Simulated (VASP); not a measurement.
Wanted: the native input for a VASP 6.6.1 run.

* Task: single point
* Functional: r2SCAN
* Potentials or basis: VASP PAW PBE potentials, release 64 (Cs_sv)
* Cutoff: 520 eV
* k mesh: 7 × 7 × 7
* Occupations: fermi-dirac, width 0.05 eV
* Spin: no spin polarisation
* Dipole correction: no
* Further INCAR settings: ALGO = Normal; EDIFF = 1e-07; NBANDS = 10

Cs:

```xyz
1
Lattice="-2.7501 2.7501 4.0972 2.7501 -2.7501 4.0972 2.7501 2.7501 -4.0972" Properties=species:S:1:pos:R:3 pbc="T T T"
Cs    0.0000    0.0000    0.0000
```

One way to write it, as run:

POSCAR

```
Cs
1.0
   -2.7500754600      2.7500754600      4.0972389800
    2.7500754600     -2.7500754600      4.0972389800
    2.7500754600      2.7500754600     -4.0972389800
Cs
1
Direct
    0.0000000000      0.0000000000      0.0000000000
```

INCAR.step1

```
SYSTEM = Cs
PREC = Accurate ; ENCUT = 520
ISMEAR = -1 ; SIGMA = 0.05
LREAL = .False. ; LASPH = .True.
NELM = 80 ; NBANDS = 10
GGA = PE ; ALGO = Normal
EDIFF = 1E-4 ; LWAVE = .True.
LCHARG = .False.
```

INCAR.step2

```
SYSTEM = Cs
PREC = Accurate ; ENCUT = 520
EDIFF = 1E-7 ; ISMEAR = -1
SIGMA = 0.05 ; LREAL = .False.
LASPH = .True. ; NELM = 80
ALGO = Normal ; ISIF = 2
LWAVE = .False. ; LCHARG = .False.
METAGGA = R2SCAN ; LMIXTAU = .True.
NBANDS = 10 ; ISTART = 1
```

KPOINTS

```
Automatic mesh
0
Gamma
  7 7 7
  0 0 0
```

Potentials or basis: VASP PAW PBE potentials, release 64 (Cs_sv).

The run is started by

```bash
$ cat potpaw_PBE.64/Cs_sv/POTCAR > POTCAR
$ cp INCAR.step1 INCAR
$ mpirun -np 1 vasp_std > vasp.out
$ cp INCAR.step2 INCAR
$ mpirun -np 1 vasp_std > vasp.out
```

Results of the run:

| Quantity | Value |
| --- | --- |
| Pressure | 0.0 GPa |
| Band gap on the k mesh | zero (an odd number of electrons rules out a gap without spin polarisation) |

Caveat: the PAW data sets were made with another functional, which shifts forces and pressure a little; spin-orbit coupling is left out, which moves the levels of the heavy elements.

It took 4 min on 1 thread of Intel(R) Xeon(R) Platinum 8259CL CPU @ 2.50GHz (Skylake/Cascade Lake) (shared host), peak memory 0.3 GiB.
